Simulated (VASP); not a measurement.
# HgTe (F-43m) in VASP: single point with PBEsol

Aim: the single point of HgTe with PBEsol.

Program: VASP 6.6.1. These are calculated values, not measurements. Logs are shortened: lines on timing, memory, paths and dates and some standing lists are left out, and cuts for length are marked.

### Step 1. The cell of the first run

The structure is cubic, space group F-43m (No. 216). The conventional cell has a = 6.510 Å, b = 6.510 Å, c = 6.510 Å, α = 90.00°, β = 90.00°, γ = 90.00°. Hg (site symmetry -43m) has 4 Te at 2.82 Å within 3.7 Å. Te (site symmetry -43m) has 4 Hg at 2.82 Å within 3.7 Å.

### Step 2. Single point, PBEsol

Contents of INCAR:

```
  PREC = Accurate
  ENCUT = 500
  EDIFF = 1E-6
  ISMEAR = 0
  SIGMA = 0.1
  LREAL = F
  LASPH = T
  NELM = 120
  ALGO = Normal
  ISIF = 2
  LWAVE = F
  LCHARG = F
  GGA = PS
  NBANDS = 16
  GGA_COMPAT = F
```

Contents of KPOINTS:

```
regular mesh
0
Gamma
  6 6 6
```

Contents of POSCAR:

```
HgTe
1.0
    0.0000000000      3.2547841484      3.2547841484
    3.2547841484      0.0000000000      3.2547841484
    3.2547841484      3.2547841484      0.0000000000
Hg Te
1 1
Direct
    0.0000000000      0.0000000000      0.0000000000
    0.2500000000      0.2500000000      0.2500000000
```

Potentials or basis: VASP PAW PBE potentials, release 64 (Hg, Te).

Launch:

```console
$ cat potpaw_PBE.64/Hg/POTCAR potpaw_PBE.64/Te/POTCAR > POTCAR
$ mpirun -np 1 vasp_std > vasp.out
```

OUTCAR:

```text
PREC = Accurate
   ENCUT = 500
   EDIFF = 1E-6
   ISMEAR = 0
   LREAL = F
   LASPH = T
   NELM = 120
   ISIF = 2
   GGA = PS

 ion  position               nearest neighbor table
   1  0.000  0.000  0.000-   2 2.82   2 2.82   2 2.82   2 2.82
   2  0.250  0.250  0.250-   1 2.82   1 2.82   1 2.82   1 2.82

  LATTYP: Found a face centered cubic cell.
 ALAT       =     6.5095682968

  Lattice vectors:

 A1 = (   0.0000000000,   3.2547841484,   3.2547841484)
 A2 = (   3.2547841484,   0.0000000000,   3.2547841484)
 A3 = (   3.2547841484,   3.2547841484,   0.0000000000)

Analysis of symmetry for initial positions (statically):
=====================================================================
 Subroutine PRICEL returns:
 Original cell was already a primitive cell.

 Routine SETGRP: Setting up the symmetry group for a
 face centered cubic supercell.

 Subroutine GETGRP returns: Found 24 space group operations
 (whereof 24 operations were pure point group operations)
 out of a pool of 48 trial point group operations.

The static configuration has the point symmetry T_d .

Analysis of symmetry for dynamics (positions and initial velocities):
=====================================================================
 Subroutine PRICEL returns:
 Original cell was already a primitive cell.

 Routine SETGRP: Setting up the symmetry group for a
 face centered cubic supercell.

 Subroutine GETGRP returns: Found 24 space group operations
 (whereof 24 operations were pure point group operations)
 out of a pool of 48 trial point group operations.

The dynamic configuration has the point symmetry T_d .

 Subroutine INISYM returns: Found 24 space group operations
 (whereof 24 operations are pure point group operations),
 and found     1 'primitive' translations

----------------------------------------------------------------------------------------

                                     Primitive cell

  volume of cell :      68.9599

  direct lattice vectors                    reciprocal lattice vectors
     0.000000000  3.254784148  3.254784148    -0.153620018  0.153620018  0.153620018
     3.254784148  0.000000000  3.254784148     0.153620018 -0.153620018  0.153620018
     3.254784148  3.254784148  0.000000000     0.153620018  0.153620018 -0.153620018

  length of vectors
     4.602959885  4.602959885  4.602959885     0.266077677  0.266077677  0.266077677

  position of ions in fractional coordinates (direct lattice)
     0.000000000  0.000000000  0.000000000
[... 69 lines left out ...]
   EDIFF  = 0.1E-05   stopping-criterion for ELM
   LREAL  =      F    real-space projection
   EDIFFG = 0.1E-04   stopping-criterion for IOM
   NSW    =      0    number of steps for IOM
   IBRION =     -1    ionic relax: 0-MD 1-quasi-New 2-CG
   NFREE  =      0    steps in history (QN), initial steepest desc. (CG)
   ISIF   =      2    stress and relaxation
   ISYM   =      2    0-nonsym 1-usesym 2-fastsym
   POTIM  = 0.5000    time-step for ionic-motion
   TEBEG  =    0.0;   TEEND  =   0.0 temperature during run
   PSTRESS=    0.0 pullay stress
   NELECT =      18.0000    total number of electrons
   NUPDOWN=      -1.0000    fix difference up-down
   EMIN   =  10.00;   EMAX   =-10.00  energy-range for DOS
   EFERMI =   0.00;   METHOD = LEGACY
   ISMEAR =     0;   SIGMA  =   0.10  broadening in eV -4-tet -1-fermi 0-gaus
   EFERMI_NEDOS =   21; number of points for ismear=-14 and -15
   IALGO  =     38    algorithm
   IMIX   =      4    mixing-type and parameters
     AMIX     =   0.40;   BMIX     =  1.00
     AMIX_MAG =   1.60;   BMIX_MAG =  1.00
  volume/ion in A,a.u.               =      34.48       232.68
  Fermi-wavevector in a.u.,A,eV,Ry     =   1.046245  1.977117 14.893332  1.094629
  Thomas-Fermi vector in A             =   2.181075
   LORBIT       =      0    0 simple, 1 ext, 2 COOP (PROOUT), +10 PAW based schemes
   GGA     = PS    functional components
   LHFCALC =     F    Hartree Fock is set to
   AEXX    =    0.0000 exact exchange contribution
   IVDW    =     0    specifies the selected vdW correction
   LEPSILON=     F    determine dielectric tensor
   LRPA    =     F    only Hartree local field effects (RPA)
 non-spin polarized calculation
 Gauss-broadening in eV      SIGMA  =   0.10
  energy-cutoff  :      500.00
  volume of cell :       68.96
 maximum number of plane-waves:      1807
 NGX is ok and might be reduce to    36

 number of electron      18.0000002 magnetization

 Free energy of the ion-electron system (eV)
  ---------------------------------------------------
  ext. energy  EPLUGINS =         0.00000000
  ---------------------------------------------------
  free energy    TOTEN  =        -4.36478250 eV

  energy without entropy =       -4.36406808  energy(sigma->0) =       -4.36442529

 E-fermi :   2.7676     XC(G=0):  -8.8387

 val. band max:        2.7371595261   @ k =   0.0000   0.0000   0.0000
 cond. band min:       3.3708658546   @ k =   0.5000   0.0000   0.0000
 fundamental gap:      0.6337063285
 Fermi energy:         2.7676223539

 k-point     1 :       0.0000    0.0000    0.0000
  band No.  band energies     occupation
      1      -9.1356      2.00000
      2      -4.4912      2.00000
      3      -4.4912      2.00000
      4      -4.4912      2.00000
      5      -3.9815      2.00000
      6      -3.9815      2.00000
[... 281 lines left out ...]
      3      -4.2182      2.00000
      4      -4.0974      2.00000
      5      -3.9648      2.00000
      6      -3.4365      2.00000
[... 8 lines left out ...]
     15      13.5359      0.00000
     16      13.7854      0.00000

------------------------ aborting loop because EDIFF is reached ----------------------------------------

  FORCE on cell =-STRESS in cart. coord.  units (eV):
  Direction    XX          YY          ZZ          XY          YZ          ZX
  --------------------------------------------------------------------------------------
  -------------------------------------------------------------------------------------
  Total        0.0746373      0.0746373      0.0746373     -0.0000000      0.0000000     -0.0000000
  in kB        1.7340835      1.7340835      1.7340835     -0.0000000      0.0000000     -0.0000000
  external PRESSURE =       1.7340835 kB  Pullay stress =       0.0000000 kB

 VOLUME and BASIS-vectors are now :
 -----------------------------------------------------------------------------
  energy-cutoff  :      500.00
  volume of cell :       68.96
      direct lattice vectors                 reciprocal lattice vectors
     0.000000000  3.254784148  3.254784148    -0.153620018  0.153620018  0.153620018
     3.254784148  0.000000000  3.254784148     0.153620018 -0.153620018  0.153620018
     3.254784148  3.254784148  0.000000000     0.153620018  0.153620018 -0.153620018

 POSITION                                       TOTAL-FORCE (eV/Angst)
 -----------------------------------------------------------------------------------
      0.00000      0.00000      0.00000        -0.000000     -0.000000     -0.000000
      1.62739      1.62739      1.62739         0.000000      0.000000      0.000000
 -----------------------------------------------------------------------------------
    total drift:                               -0.000000     -0.000000     -0.000000

  FREE ENERGIE OF THE ION-ELECTRON SYSTEM (eV)
  ---------------------------------------------------
  free  energy   TOTEN  =        -4.3647825031 eV

  energy  without entropy=       -4.3640680797  energy(sigma->0) =       -4.36442529
```

stdout:

```text
POSCAR found type information on POSCAR HgTe
 POSCAR found :  2 types and       2 ions
 scaLAPACK will be used
 -----------------------------------------------------------------------------
|                                                                             |
|                                                                             |
|     You enforced a specific xc type in the INCAR file but a different       |
|     I HOPE YOU KNOW WHAT YOU ARE DOING!                                     |
|                                                                             |
 -----------------------------------------------------------------------------

 LDA part: xc-table for (Slater+PW92), standard interpolation
 POSCAR, INCAR and KPOINTS ok, starting setup
 FFT: planning ... GRIDC
 FFT: planning ... GRID_SOFT
 FFT: planning ... GRID
 WAVECAR not read
 entering main loop
```

It took 19 s on 1 thread of Intel Xeon 8481C, shared host; peak memory 0.2 GiB.

Results:

```yaml
Free_energy: -4.3648 eV
Pressure: 0.2 GPa
Band_gap_on_the_k_mesh: zero (filled and empty bands touch)
```

Caveat: semilocal functionals underestimate gaps, and a narrow one can read as zero; the PAW data sets were made with another functional, which shifts forces and pressure a little; spin-orbit coupling is left out, which moves the levels of the heavy elements.

The gap in the log of VASP goes by the Fermi energy; the results here count the filled bands.